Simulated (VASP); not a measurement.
Set up this calculation in VASP 6.6.1, as the native input.

```yaml
Task: single point
Functional: PBE
Dispersion: D3(BJ)
Potentials_or_basis: VASP PAW PBE potentials, release 64 (Al, O)
Cutoff: 520 eV
k_mesh: 4 × 4 × 1
Occupations: gaussian, width 0.05 eV
Spin: no spin polarisation
Dipole_correction: yes
Further_INCAR_settings: ALGO = Normal; EDIFF = 1e-06; NBANDS = 93; NELMDL = -8
```

The structure of Al2O3 lies in POSCAR:

```
Al2O3
1.0
    4.7590000020      0.0000000000      0.0000000000
   -2.3795000010      4.1214148983      0.0000000000
    0.0000000000      0.0000000000     31.5018455500
Al O
12 18
Direct
    0.0000000000      0.0000000000      0.2207308658
    0.0000000000      0.0000000000      0.5341759124
    0.6666666667      0.3333333333      0.3653386902
    0.6666666667      0.3333333333      0.2811796805
    0.3333333333      0.6666666667      0.5020397602
    0.3333333333      0.6666666667      0.4189976038
    0.0000000000      0.0000000000      0.3489637647
    0.0000000000      0.0000000000      0.4331227817
    0.6666666667      0.3333333333      0.4935715667
    0.6666666667      0.3333333333      0.1801266196
    0.3333333333      0.6666666667      0.2122626798
    0.3333333333      0.6666666667      0.2953048352
    0.3064438666     -0.0168461805      0.1839560935
    0.0168461805      0.3232900470      0.1839560935
    0.6767099530      0.6935561334      0.1839560935
    0.9741690436      0.3347089912      0.3226119015
    0.6652910088      0.6394600524      0.3226119015
    0.3605399476      0.0258309564      0.3226119015
    0.6452193982      0.6670183554      0.4613593255
    0.3329816446      0.9782010428      0.4613593255
    0.0217989572      0.3547806018      0.4613593255
    0.6924977579     -0.0013756352      0.3916905576
    0.0013756352      0.6938733931      0.3916905576
    0.3061266069      0.3075022421      0.3916905576
    0.3602225982      0.3501793721      0.5303463560
    0.6498206279      0.0100432261      0.5303463560
    0.9899567739      0.6397774018      0.5303463560
    0.0214471240      0.6663148492      0.2529431106
    0.3336851508      0.3551322748      0.2529431106
    0.6448677252      0.9785528760      0.2529431106
```

The input as run:

INCAR

```
PREC = Accurate ; ENCUT = 520
EDIFF = 1E-6 ; ISMEAR = 0
SIGMA = 0.05 ; LREAL = False
LASPH = True ; NELM = 120
ALGO = Normal ; ISIF = 2
LWAVE = False ; LCHARG = False
LDIPOL = True ; IDIPOL = 3
DIPOL = 0.5 0.5 0.357 ; GGA = PE
IVDW = 12 ; NBANDS = 93
GGA_COMPAT = False ; NELMDL = -8
```

KPOINTS

```
regular mesh
0
Gamma
  4 4 1
```

Potentials or basis: VASP PAW PBE potentials, release 64 (Al, O).

Launch:

```console
$ cat potpaw_PBE.64/Al/POTCAR potpaw_PBE.64/O/POTCAR > POTCAR
$ mpirun -np 1 vasp_std > vasp.out
```

Results of the run:

The largest force is 0.038 eV/Å. The band gap on the k mesh is 4.79 eV and the dispersion energy per atom is -0.200 eV.

It took 12 min on 1 thread of Intel(R) Xeon(R) Platinum 8259CL CPU @ 2.50GHz (Skylake/Cascade Lake), on a shared host, peak memory 0.71 GiB.
